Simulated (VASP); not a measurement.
# Mg2ZnO3 (I-4m2) in VASP: a series of runs

Runs on Mg2ZnO3. Level: PBE. Tasks: single point.

All numbers are computed with VASP 6.6.1; they aren't measurements. Logs are shortened: lines on timing, memory, paths and dates and some standing lists are left out, and cuts for length are marked.

**1. The cell of the first run**

Symmetry: I-4m2, No. 119, tetragonal system. The conventional cell has a = 3.274 Å, b = 3.274 Å, c = 13.715 Å, α = 90.00°, β = 90.00°, γ = 90.00°. Mg (site symmetry 2mm) has 4 O at 1.98 to 2.00 Å within 2.6 Å. Within 2.7 Å of Zn (site symmetry -4m2) lie 4 O at 2.01 Å. O (site symmetry 2mm) has 2 Mg at 1.98 Å and 2 Zn at 2.01 Å within 2.6 Å. O (site symmetry -4m2) has 4 Mg at 2.00 Å within 2.6 Å.

**2. Single point, PBE**

File INCAR:

```
SYSTEM = Mg2ZnO3
PREC     = Accurate       ! precision mode
ENCUT    = 520            ! plane-wave cutoff, eV
EDIFF    = 1E-7           ! SCF threshold, eV
ISMEAR   = 0              ! smearing method
SIGMA    = 0.1            ! smearing width, eV
LREAL    = .False.        ! projectors in reciprocal space
LASPH    = .True.         ! aspherical terms in the spheres
NELM     = 100            ! most SCF steps
ALGO     = Normal         ! electronic algorithm
ISIF     = 2              ! what is computed and relaxed
LWAVE    = .False.        ! write WAVECAR
LCHARG   = .True.         ! write CHGCAR
GGA      = PE             ! functional
LELF     = .True.         ! ELF
LVHAR    = .True.       
NBANDS   = 26             ! bands
```

File KPOINTS:

```
Automatic mesh
0
Gamma
  8 8 8
  0 0 0
```

File POSCAR:

```
Mg2ZnO3
1.0
   -1.6372147000      1.6372147000      6.8576536000
    1.6372147000     -1.6372147000      6.8576536000
    1.6372147000      1.6372147000     -6.8576536000
Mg Zn O
2 1 3
Direct
    0.6663030000      0.6663030000      0.0000000000
    0.3336970000      0.3336970000      0.0000000000
    0.0000000000      0.0000000000      0.0000000000
    0.5845210000      0.0845210000      0.5000000000
    0.2500000000      0.7500000000      0.5000000000
    0.9154790000      0.4154790000      0.5000000000
```

Potentials or basis: VASP PAW PBE potentials, release 64 (Mg, Zn, O).

The run is started by

```sh
$ cat potpaw_PBE.64/Mg/POTCAR potpaw_PBE.64/Zn/POTCAR potpaw_PBE.64/O/POTCAR > POTCAR
$ mpirun -np 1 vasp_std > vasp.out
```

OUTCAR:

```text
SYSTEM = Mg2ZnO3
   PREC = Accurate
   ENCUT = 520
   EDIFF = 1E-7
   ISMEAR = 0
   LREAL = .False.
   LASPH = .True.
   NELM = 100
   ISIF = 2
   GGA = PE

 ion  position               nearest neighbor table
   1  0.666  0.666  0.000-   4 1.98   4 1.98   5 2.00   5 2.00   3 3.25   3 3.25   3 3.25   3 3.25
                             2 3.26   2 3.26   2 3.26   2 3.26
   2  0.334  0.334  0.000-   6 1.98   6 1.98   5 2.00   5 2.00   3 3.25   3 3.25   3 3.25   3 3.25
                             1 3.26   1 3.26   1 3.26   1 3.26
   3  0.000  0.000  0.000-   4 2.01   6 2.01   4 2.01   6 2.01   1 3.25   1 3.25   1 3.25   2 3.25
                             2 3.25   2 3.25   1 3.25   2 3.25
   4  0.585  0.085  0.500-   1 1.98   1 1.98   3 2.01   3 2.01
   5  0.250  0.750  0.500-   1 2.00   2 2.00   2 2.00   1 2.00
   6  0.915  0.415  0.500-   2 1.98   2 1.98   3 2.01   3 2.01

  LATTYP: Found a body centered tetragonal cell.
 ALAT       =     3.2744294000
 C/A-ratio  =     4.1886098384

  Lattice vectors:

 A1 = (  -1.6372147000,   1.6372147000,   6.8576536000)
 A2 = (   1.6372147000,  -1.6372147000,   6.8576536000)
 A3 = (   1.6372147000,   1.6372147000,  -6.8576536000)

Analysis of symmetry for initial positions (statically):
=====================================================================
 Subroutine PRICEL returns:
 Original cell was already a primitive cell.

 Routine SETGRP: Setting up the symmetry group for a
 body centered tetragonal supercell.

 Subroutine GETGRP returns: Found  8 space group operations
 (whereof  8 operations were pure point group operations)
 out of a pool of 16 trial point group operations.

The static configuration has the point symmetry D_2d.

Analysis of symmetry for dynamics (positions and initial velocities):
=====================================================================
 Subroutine PRICEL returns:
 Original cell was already a primitive cell.

 Routine SETGRP: Setting up the symmetry group for a
 body centered tetragonal supercell.

 Subroutine GETGRP returns: Found  8 space group operations
 (whereof  8 operations were pure point group operations)
 out of a pool of 16 trial point group operations.

The dynamic configuration has the point symmetry D_2d.

 Subroutine INISYM returns: Found  8 space group operations
 (whereof  8 operations are pure point group operations),
 and found     1 'primitive' translations

----------------------------------------------------------------------------------------

                                     Primitive cell

  volume of cell :      73.5270

  direct lattice vectors                    reciprocal lattice vectors
    -1.637214700  1.637214700  6.857653600     0.000000000  0.305396720  0.072911236
     1.637214700 -1.637214700  6.857653600     0.305396720  0.000000000  0.072911236
     1.637214700  1.637214700 -6.857653600     0.305396720  0.305396720  0.000000000

  length of vectors
     7.237980163  7.237980163  7.237980163     0.313979625  0.313979625  0.431896184

  position of ions in fractional coordinates (direct lattice)
     0.666303000  0.666303000  0.000000000
     0.333697000  0.333697000  0.000000000
     0.000000000  0.000000000  0.000000000
     0.584521000  0.084521000  0.500000000
     0.250000000  0.750000000  0.500000000
     0.915479000  0.415479000  0.500000000

  ion indices of the primitive-cell ions
   primitive index   ion index
                 1           1
                 2           2
                 3           3
                 4           4
                 5           5
                 6           6

----------------------------------------------------------------------------------------

 KPOINTS: Automatic mesh

Automatic generation of k-mesh.
 Grid dimensions read from file:
 generate k-points for:    8    8    8

 Generating k-lattice:

  Cartesian coordinates                     Fractional coordinates (reciprocal lattice)
     0.000000000  0.038174590  0.009113904     0.125000000  0.000000000  0.000000000
     0.038174590  0.000000000  0.009113904     0.000000000  0.125000000  0.000000000
     0.038174590  0.038174590  0.000000000     0.000000000  0.000000000  0.125000000

  Length of vectors
     0.039247453  0.039247453  0.053987023

  Shift w.r.t. Gamma in fractional coordinates (k-lattice)
     0.000000000  0.000000000  0.000000000

 Subroutine IBZKPT returns following result:
 ===========================================

 Found     59 irreducible k-points:

 Following reciprocal coordinates:
            Coordinates               Weight
  0.000000  0.000000  0.000000      1.000000
  0.125000  0.000000  0.000000      8.000000
  0.250000  0.000000  0.000000      8.000000
  0.375000  0.000000  0.000000      8.000000
  0.500000  0.000000  0.000000      4.000000
  0.125000  0.125000  0.000000      8.000000
[... 16 lines left out ...]
  0.250000  0.125000  0.125000     16.000000
  0.375000  0.125000  0.125000      8.000000
 [... further k-points ...]
   k-points           NKPTS =     59   k-points in BZ     NKDIM =     59   number of bands    NBANDS=     26
   number of dos      NEDOS =    301   number of ions     NIONS =      6
   total plane-waves  NPLWV = 157464
   dimension x,y,z NGX =    54 NGY =   54 NGZ =   54
   dimension x,y,z NGXF=   108 NGYF=  108 NGZF=  108
   ions per type =               2   1   3
   NGX,Y,Z   is equivalent  to a cutoff of  12.40, 12.40, 12.40 a.u.
   NGXF,Y,Z  is equivalent  to a cutoff of  24.81, 24.81, 24.81 a.u.
 SYSTEM =  Mg2ZnO3
   PREC   = accura    normal or accurate (medium, high low for compatibility)
   ISTART =      0    job   : 0-new  1-cont  2-samecut
   ICHARG =      2    charge: 1-file 2-atom 10-const
   ISPIN  =      1    spin polarized calculation?
   LNONCOLLINEAR =      F non collinear calculations
   LSORBIT =      F    spin-orbit coupling
   LASPH  =      T    aspherical Exc in radial PAW
   ENCUT  =  520.0 eV  38.22 Ry    6.18 a.u.  13.46 13.46 13.46*2*pi/ulx,y,z
   NELM   =    100;   NELMIN=  2; NELMDL= -5     # of ELM steps
   EDIFF  = 0.1E-06   stopping-criterion for ELM
   LREAL  =      F    real-space projection
   EDIFFG = 0.1E-05   stopping-criterion for IOM
   NSW    =      0    number of steps for IOM
   IBRION =     -1    ionic relax: 0-MD 1-quasi-New 2-CG
   NFREE  =      0    steps in history (QN), initial steepest desc. (CG)
   ISIF   =      2    stress and relaxation
   ISYM   =      2    0-nonsym 1-usesym 2-fastsym
   POTIM  = 0.5000    time-step for ionic-motion
   TEBEG  =    0.0;   TEEND  =   0.0 temperature during run
   PSTRESS=    0.0 pullay stress
   NELECT =      34.0000    total number of electrons
   NUPDOWN=      -1.0000    fix difference up-down
   EMIN   =  10.00;   EMAX   =-10.00  energy-range for DOS
   EFERMI =   0.00;   METHOD = LEGACY
   ISMEAR =     0;   SIGMA  =   0.10  broadening in eV -4-tet -1-fermi 0-gaus
   EFERMI_NEDOS =   21; number of points for ismear=-14 and -15
   IALGO  =     38    algorithm
   IMIX   =      4    mixing-type and parameters
     AMIX     =   0.40;   BMIX     =  1.00
     AMIX_MAG =   1.60;   BMIX_MAG =  1.00
  volume/ion in A,a.u.               =      12.25        82.70
  Fermi-wavevector in a.u.,A,eV,Ry     =   1.265957  2.392311 21.805329  1.602646
  Thomas-Fermi vector in A             =   2.399183
   LORBIT       =      0    0 simple, 1 ext, 2 COOP (PROOUT), +10 PAW based schemes
   GGA     = PE    functional components
   LHFCALC =     F    Hartree Fock is set to
   AEXX    =    0.0000 exact exchange contribution
   IVDW    =     0    specifies the selected vdW correction
   LEPSILON=     F    determine dielectric tensor
   LRPA    =     F    only Hartree local field effects (RPA)
 non-spin polarized calculation
 Gauss-broadening in eV      SIGMA  =   0.10
  energy-cutoff  :      520.00
  volume of cell :       73.53
 maximum number of plane-waves:      2004
 NGX is ok and might be reduce to    54
   NGX = 27   NGY = 27   NGZ = 27

 number of electron      34.0000002 magnetization

 Free energy of the ion-electron system (eV)
  ---------------------------------------------------
  ext. energy  EPLUGINS =         0.00000000
  ---------------------------------------------------
  free energy    TOTEN  =       -32.37350440 eV

  energy without entropy =      -32.37350440  energy(sigma->0) =      -32.37350440

 E-fermi :   1.4398     XC(G=0):  -9.9793

 val. band max:        0.9584260110   @ k =   0.0000   0.0000   0.0000
 cond. band min:       3.1876483311   @ k =   0.0000   0.0000   0.0000
 fundamental gap:      2.2292223202
 Fermi energy:         1.4398291357

 k-point     1 :       0.0000    0.0000    0.0000
  band No.  band energies     occupation
      1     -15.8073      2.00000
      2     -15.2632      2.00000
      3     -14.9542      2.00000
      4      -3.7722      2.00000
      5      -3.6732      2.00000
      6      -3.6732      2.00000
[... 18 lines left out ...]
     25      14.9325      0.00000
     26      14.9325      0.00000

 k-point     2 :       0.1250    0.0000    0.0000
  band No.  band energies     occupation
      1     -15.7481      2.00000
      2     -15.2548      2.00000
      3     -14.9305      2.00000
      4      -3.7410      2.00000
      5      -3.6748      2.00000
      6      -3.6616      2.00000
[... 18 lines left out ...]
     25      14.8753      0.00000
     26      15.1509      0.00000

 k-point     3 :       0.2500    0.0000    0.0000
  band No.  band energies     occupation
      1     -15.5928      2.00000
      2     -15.2324      2.00000
      3     -14.8833      2.00000
      4      -3.7501      2.00000
      5      -3.6331      2.00000
      6      -3.6148      2.00000
[... 572 lines left out ...]
 k-point    23 :       0.2500    0.1250    0.1250
  band No.  band energies     occupation
      1     -15.2730      2.00000
      2     -15.1420      2.00000
      3     -14.7732      2.00000
      4      -3.7676      2.00000
      5      -3.4959      2.00000
      6      -3.4495      2.00000
[... 18 lines left out ...]
     25      13.4023      0.00000
     26      13.7135      0.00000

 k-point    24 :       0.3750    0.1250    0.1250
  band No.  band energies     occupation
      1     -15.1766      2.00000
      2     -15.1608      2.00000
      3     -14.7584      2.00000
      4      -3.7051      2.00000
      5      -3.5679      2.00000
      6      -3.4363      2.00000
[... 18 lines left out ...]
     25      13.5658      0.00000
     26      13.7503      0.00000

 [... further k-points ...]

------------------------ aborting loop because EDIFF is reached ----------------------------------------

  FORCE on cell =-STRESS in cart. coord.  units (eV):
  Direction    XX          YY          ZZ          XY          YZ          ZX
  --------------------------------------------------------------------------------------
  -------------------------------------------------------------------------------------
  Total        0.0176412      0.0176412      0.0003405      0.0000000     -0.0000000      0.0000000
  in kB        0.3844086      0.3844086      0.0074204      0.0000000     -0.0000000      0.0000000
  external PRESSURE =       0.2587459 kB  Pullay stress =       0.0000000 kB

 VOLUME and BASIS-vectors are now :
 -----------------------------------------------------------------------------
  energy-cutoff  :      520.00
  volume of cell :       73.53
      direct lattice vectors                 reciprocal lattice vectors
    -1.637214700  1.637214700  6.857653600     0.000000000  0.305396720  0.072911236
     1.637214700 -1.637214700  6.857653600     0.305396720  0.000000000  0.072911236
     1.637214700  1.637214700 -6.857653600     0.305396720  0.305396720  0.000000000

 POSITION                                       TOTAL-FORCE (eV/Angst)
 -----------------------------------------------------------------------------------
      0.00000      0.00000      9.13855        -0.000000     -0.000000      0.002261
      0.00000      0.00000      4.57676        -0.000000     -0.000000     -0.002261
      0.00000      0.00000      0.00000        -0.000000     -0.000000     -0.000000
      0.00000      1.63721      1.15923         0.000000      0.000000      0.073044
      1.63721     -0.00000      3.42883        -0.000000     -0.000000     -0.000000
      0.00000      1.63721      5.69842        -0.000000     -0.000000     -0.073044
 -----------------------------------------------------------------------------------
    total drift:                                0.000001     -0.000001     -0.000000

  FREE ENERGIE OF THE ION-ELECTRON SYSTEM (eV)
  ---------------------------------------------------
  free  energy   TOTEN  =       -32.3735043964 eV

  energy  without entropy=      -32.3735043964  energy(sigma->0) =      -32.37350440
```

Wall time 13 min (1 thread of Intel Xeon 8259CL, shared host); peak memory 0.47 GiB.

Results:

| Property | Result |
| --- | --- |
| Free energy | -32.3735 eV |
| Pressure | 0.0 GPa |
| Largest force | 0.073 eV/Å |
| Band gap on the k mesh | 2.23 eV |

Forces on the atoms (eV/Å):
```
Mg   0.000  0.000  0.002
Mg   0.000  0.000 -0.002
Zn   0.000  0.000  0.000
O    0.000  0.000  0.073
O    0.000  0.000  0.000
O    0.000  0.000 -0.073
```

Levels at points of the mesh, in eV from the valence-band top:
```tsv
k point	band 13	band 14	band 15	band 16	band 17	band 18	band 19	band 20	band 21	band 22
(0.00, 0.00, 0.00)	-1.05	-1.05	-0.14	0.00	0.00	2.23	5.76	5.76	10.86	11.42
(0.50, 0.00, 0.00)	-1.02	-0.83	-0.77	-0.46	-0.28	6.17	7.19	7.74	8.52	9.65
(0.50, 0.50, 0.00)	-1.83	-1.79	-1.54	-1.41	-1.36	5.63	6.82	6.82	9.07	10.88
(0.50, 0.50, 0.50)	-0.91	-0.91	-0.80	-0.06	-0.06	3.66	4.30	5.72	10.92	11.49
```

**3. Single point, PBE**

File INCAR:

```
ALGO = Normal
EDIFF = 1E-6
ENCUT = 520
GGA = PE
ISIF = 2
ISMEAR = 0
LASPH = T
LCHARG = F
LREAL = F
LWAVE = F
NBANDS = 26
NELM = 100
PREC = Accurate
SIGMA = 0.02
```

File KPOINTS:

```
k-points
0
Gamma
  12 12 12
```

POSCAR is that of step 2.

Potentials or basis: VASP PAW PBE potentials, release 64 (Mg, Zn, O).

The run is started by

```sh
$ cat potpaw_PBE.64/Mg/POTCAR potpaw_PBE.64/Zn/POTCAR potpaw_PBE.64/O/POTCAR > POTCAR
$ mpirun -np 1 vasp_std > vasp.out
```

Wall time 27 min (1 thread of Intel Xeon 8259CL, shared host); peak memory 0.61 GiB.

The run converged. Its results:

* Free energy: -32.3736 eV
* Pressure: 0.0 GPa
* Largest force: 0.070 eV/Å
* Band gap on the k mesh: 2.23 eV

Forces on the atoms (eV/Å):
```
Mg   0.000  0.000  0.002
Mg   0.000  0.000 -0.002
Zn   0.000  0.000  0.000
O    0.000  0.000  0.070
O    0.000  0.000  0.000
O    0.000  0.000 -0.070
```

Levels at points of the mesh, in eV from the valence-band top:
```tsv
k point	band 14	band 15	band 16	band 17	band 18	band 19	band 20	band 21
(0.00, 0.00, 0.00)	-1.05	-0.14	0.00	0.00	2.23	5.76	5.76	10.86
(0.50, 0.00, 0.00)	-0.83	-0.77	-0.46	-0.28	6.17	7.19	7.74	8.52
(0.50, 0.50, 0.00)	-1.79	-1.54	-1.41	-1.36	5.63	6.82	6.82	9.07
(0.50, 0.50, 0.50)	-0.91	-0.80	-0.06	-0.06	3.66	4.30	5.72	10.92
```

**4. Single point, PBE**

File INCAR:

```
SYSTEM = Mg2ZnO3
PREC = Accurate
ENCUT = 520
EDIFF = 1E-6
ISMEAR = 0
SIGMA = 0.02
LREAL = .FALSE.
LASPH = .TRUE.
NELM = 100
ALGO = Normal
ISIF = 2
LWAVE = .FALSE.
LCHARG = .FALSE.
GGA = PE
NBANDS = 26
```

File KPOINTS:

```
regular mesh
0
G
  12 12 12
  0 0 0
```

POSCAR is that of step 3.

The run is started by

```sh
$ cat potpaw_PBE.64/Mg/POTCAR potpaw_PBE.64/Zn/POTCAR potpaw_PBE.64/O/POTCAR > POTCAR
$ mpirun -np 1 vasp_std > vasp.out
```

Run time: 27 min. Hardware: 1 thread of Intel Xeon 8259CL, shared host; peak memory 0.61 GiB.

The run converged. Its results:

- Free energy: -32.3736 eV
- Pressure: 0.0 GPa
- Largest force: 0.070 eV/Å
- Band gap on the k mesh: 2.23 eV

Forces on the atoms (eV/Å):
```
Mg   0.000  0.000  0.002
Mg   0.000  0.000 -0.002
Zn   0.000  0.000  0.000
O    0.000  0.000  0.070
O    0.000  0.000  0.000
O    0.000  0.000 -0.070
```

Levels at points of the mesh, in eV from the valence-band top:
```
           k point  band 13  band 14  band 15  band 16  band 17  band 18  band 19  band 20  band 21  band 22
(0.00, 0.00, 0.00)    -1.05    -1.05    -0.14     0.00     0.00     2.23     5.76     5.76    10.86    11.42
(0.50, 0.00, 0.00)    -1.02    -0.83    -0.77    -0.46    -0.28     6.17     7.19     7.74     8.52     9.65
(0.50, 0.50, 0.00)    -1.83    -1.79    -1.54    -1.41    -1.36     5.63     6.82     6.82     9.07    10.88
(0.50, 0.50, 0.50)    -0.91    -0.91    -0.80    -0.06    -0.06     3.66     4.30     5.72    10.92    11.49
```

A k mesh can miss the band edges.
